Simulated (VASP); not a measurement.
# TeWSe in VASP: single point with PBEsol+D4

Aim: the single point of TeWSe with PBEsol+D4.

Everything below comes from runs of VASP 6.6.1. Logs are shortened: lines on timing, memory, paths and dates and some standing lists are left out, and cuts for length are marked.

## Step 1: The cell of the first run

The cell holds a slab with vacuum, 3 atoms: a = 3.411 Å, b = 3.411 Å, c = 25.320 Å, α = 90.00°, β = 90.00°, γ = 120.00°.

## Step 2: Single point, PBEsol+D4

Contents of INCAR:

```
ALGO     = Normal         # electronic algorithm
DIPOL    = 0.5 0.5 0.630
EDIFF    = 1E-6           # SCF threshold, eV
ENCUT    = 400            # plane-wave cutoff, eV
GGA      = PS             # functional
GGA_COMPAT= False        
IDIPOL   = 3            
ISIF     = 2              # what is computed and relaxed
ISMEAR   = 0              # smearing method
IVDW     = 13             # dispersion correction
LASPH    = True           # aspherical terms in the spheres
LCHARG   = True           # write CHGCAR
LDIPOL   = True         
LELF     = True           # ELF
LREAL    = False          # projectors in reciprocal space
LVACPOTAV= True         
LVHAR    = True         
LWAVE    = False          # write WAVECAR
NBANDS   = 20             # bands
NELM     = 120            # most SCF steps
NELMDL   = -8           
PREC     = Accurate       # precision mode
SIGMA    = 0.04           # smearing width, eV
```

Contents of KPOINTS:

```
k-points
0
Gamma
  12 12 1
```

Contents of POSCAR:

```
TeWSe
1.0
    3.4112732551      0.0000000000      0.0000000000
   -1.7056366275      2.9542492981      0.0000000000
    0.0000000000      0.0000000000     25.3200000000
Se W Te
1 1 1
Direct
    0.3333333333      0.6666666667      0.5633587325
    0.0000000000      0.0000000000      0.6267133913
    0.3333333333      0.6666666667      0.6998261143
```

Potentials or basis: VASP PAW PBE potentials, release 64 (Se, W_sv, Te).

The run is started by

```console
$ cat potpaw_PBE.64/Se/POTCAR potpaw_PBE.64/W_sv/POTCAR potpaw_PBE.64/Te/POTCAR > POTCAR
$ mpirun -np 1 vasp_std > vasp.out
```

OUTCAR:

```text
EDIFF = 1E-6
   ENCUT = 400
   GGA = PS
   ISIF = 2
   ISMEAR = 0
   IVDW = 13
   LASPH = True
   LREAL = False
   NELM = 120
   NELMDL = -8
   PREC = Accurate

 ion  position               nearest neighbor table
   1  0.333  0.667  0.563-   2 2.54   2 2.54   2 2.54
   2  0.000  0.000  0.627-   1 2.54   1 2.54   1 2.54   3 2.70   3 2.70   3 2.70
   3  0.333  0.667  0.700-   2 2.70   2 2.70   2 2.70

  LATTYP: Found a hexagonal cell.
 ALAT       =     3.4112732551
 C/A-ratio  =     7.4224484838

  Lattice vectors:

 A1 = (   3.4112732551,   0.0000000000,   0.0000000000)
 A2 = (  -1.7056366275,   2.9542492981,   0.0000000000)
 A3 = (   0.0000000000,   0.0000000000,  25.3200000000)

Analysis of symmetry for initial positions (statically):
=====================================================================
 Subroutine PRICEL returns:
 Original cell was already a primitive cell.

 Routine SETGRP: Setting up the symmetry group for a
 hexagonal supercell.

 Subroutine GETGRP returns: Found  6 space group operations
 (whereof  6 operations were pure point group operations)
 out of a pool of 24 trial point group operations.

The static configuration has the point symmetry C_3v.

Analysis of symmetry for dynamics (positions and initial velocities):
=====================================================================
 Subroutine PRICEL returns:
 Original cell was already a primitive cell.

 Routine SETGRP: Setting up the symmetry group for a
 hexagonal supercell.

 Subroutine GETGRP returns: Found  6 space group operations
 (whereof  6 operations were pure point group operations)
 out of a pool of 24 trial point group operations.

The dynamic configuration has the point symmetry C_3v.

 Subroutine INISYM returns: Found  6 space group operations
 (whereof  6 operations are pure point group operations),
 and found     1 'primitive' translations

----------------------------------------------------------------------------------------

                                     Primitive cell

  volume of cell :     255.1687

  direct lattice vectors                    reciprocal lattice vectors
     3.411273255  0.000000000  0.000000000     0.293145675  0.169247734  0.000000000
    -1.705636627  2.954249298  0.000000000     0.000000000  0.338495468  0.000000000
     0.000000000  0.000000000 25.320000000     0.000000000  0.000000000  0.039494471

  length of vectors
[... 81 lines left out ...]
   NSW    =      0    number of steps for IOM
   IBRION =     -1    ionic relax: 0-MD 1-quasi-New 2-CG
   NFREE  =      0    steps in history (QN), initial steepest desc. (CG)
   ISIF   =      2    stress and relaxation
   ISYM   =      2    0-nonsym 1-usesym 2-fastsym
   POTIM  = 0.5000    time-step for ionic-motion
   TEBEG  =    0.0;   TEEND  =   0.0 temperature during run
   PSTRESS=    0.0 pullay stress
   NELECT =      26.0000    total number of electrons
   NUPDOWN=      -1.0000    fix difference up-down
   EMIN   =  10.00;   EMAX   =-10.00  energy-range for DOS
   EFERMI =   0.00;   METHOD = LEGACY
   ISMEAR =     0;   SIGMA  =   0.04  broadening in eV -4-tet -1-fermi 0-gaus
   EFERMI_NEDOS =   21; number of points for ismear=-14 and -15
   IALGO  =     38    algorithm
   IMIX   =      4    mixing-type and parameters
     AMIX     =   0.40;   BMIX     =  1.00
     AMIX_MAG =   1.60;   BMIX_MAG =  1.00
  volume/ion in A,a.u.               =      85.06       573.99
  Fermi-wavevector in a.u.,A,eV,Ry     =   0.764640  1.444959  7.954970  0.584674
  Thomas-Fermi vector in A             =   1.864586
   LORBIT       =      0    0 simple, 1 ext, 2 COOP (PROOUT), +10 PAW based schemes
   GGA     = PS    functional components
   LHFCALC =     F    Hartree Fock is set to
   AEXX    =    0.0000 exact exchange contribution
   IVDW    =    13    specifies the selected vdW correction
   LEPSILON=     F    determine dielectric tensor
   LRPA    =     F    only Hartree local field effects (RPA)
 non-spin polarized calculation
 Gauss-broadening in eV      SIGMA  =   0.04
  energy-cutoff  :      400.00
  volume of cell :      255.17
 maximum number of plane-waves:      4703
 NGX is ok and might be reduce to    24
   NGX = 11   NGY = 11   NGZ = 83

 dipolmoment           0.000000      0.000000      0.000005 electrons x Angstroem

 number of electron      26.0000009 magnetization

 dipolmoment           0.000000      0.000000     -0.036554 electrons x Angstroem

 Free energy of the ion-electron system (eV)
  ---------------------------------------------------
  ext. energy  EPLUGINS =         0.00000000
  ---------------------------------------------------
  free energy    TOTEN  =       -22.04284175 eV

  energy without entropy =      -22.04284175  energy(sigma->0) =      -22.04284175

 E-fermi :  -1.5219     XC(G=0):  -3.2676

 val. band max:       -1.8812785498   @ k =   0.3333   0.3333   0.0000
 cond. band min:      -0.5067284166   @ k =   0.3333   0.3333   0.0000
 fundamental gap:      1.3745501332
 Fermi energy:        -1.5219414674

 k-point     1 :       0.0000    0.0000    0.0000
  band No.  band energies     occupation
      1     -75.7289      2.00000
      2     -39.9679      2.00000
      3     -39.8788      2.00000
      4     -39.8788      2.00000
      5     -15.9865      2.00000
      6     -14.4448      2.00000
[... 426 lines left out ...]
     19       3.9476      0.00000
     20       6.3358      0.00000

------------------------ aborting loop because EDIFF is reached ----------------------------------------

  DFT-D4 for vdW energy calculation

  Edisp (eV):   -0.62148

  FORCE on cell =-STRESS in cart. coord.  units (eV):
  Direction    XX          YY          ZZ          XY          YZ          ZX
  --------------------------------------------------------------------------------------
  -------------------------------------------------------------------------------------
  Total      -1.17444    -1.17444     0.18425    -0.00000     0.00000     0.00000
  in kB      -7.37421    -7.37421     1.15687    -0.00000     0.00000     0.00000
  external pressure =       -4.53 kB  Pullay stress =        0.00 kB

 VOLUME and BASIS-vectors are now :
 -----------------------------------------------------------------------------
  energy-cutoff  :      400.00
  volume of cell :      255.17
      direct lattice vectors                 reciprocal lattice vectors
     3.411273255  0.000000000  0.000000000     0.293145675  0.169247734  0.000000000
    -1.705636627  2.954249298  0.000000000     0.000000000  0.338495468  0.000000000
     0.000000000  0.000000000 25.320000000     0.000000000  0.000000000  0.039494471

 POSITION                                       TOTAL-FORCE (eV/Angst)
 -----------------------------------------------------------------------------------
     -0.00000      1.96950     14.26424         0.000000     -0.000000     -0.063474
      0.00000      0.00000     15.86838        -0.000000      0.000000      0.010820
     -0.00000      1.96950     17.71960         0.000000     -0.000000      0.052654
 -----------------------------------------------------------------------------------
    total drift:                                0.000000     -0.000000     -0.000120

  FREE ENERGIE OF THE ION-ELECTRON SYSTEM (eV)
  ---------------------------------------------------
  free  energy   TOTEN  =       -22.6643246683 eV

  energy  without entropy=      -22.6643246683  energy(sigma->0) =      -22.66432467

 vacuum level on the upper side and lower side of the slab         2.830         3.486
```

Run time: 2.1 min. Hardware: 1 thread of Intel Xeon 8481C, shared host; peak memory 0.34 GiB.

Results:

```yaml
Free_energy: -22.6643 eV
Largest_force: 0.063 eV/Å
Band_gap_on_the_k_mesh: 1.37 eV
Dispersion_energy_per_atom: -0.207 eV
```

Forces in eV/Å, atoms in the order of the input:
```
Se   0.000  0.000 -0.063
W    0.000  0.000  0.011
Te   0.000  0.000  0.053
```

Caveat: the PAW data sets were made with another functional, which shifts forces and pressure a little; spin-orbit coupling is left out, which moves the levels of the heavy elements.
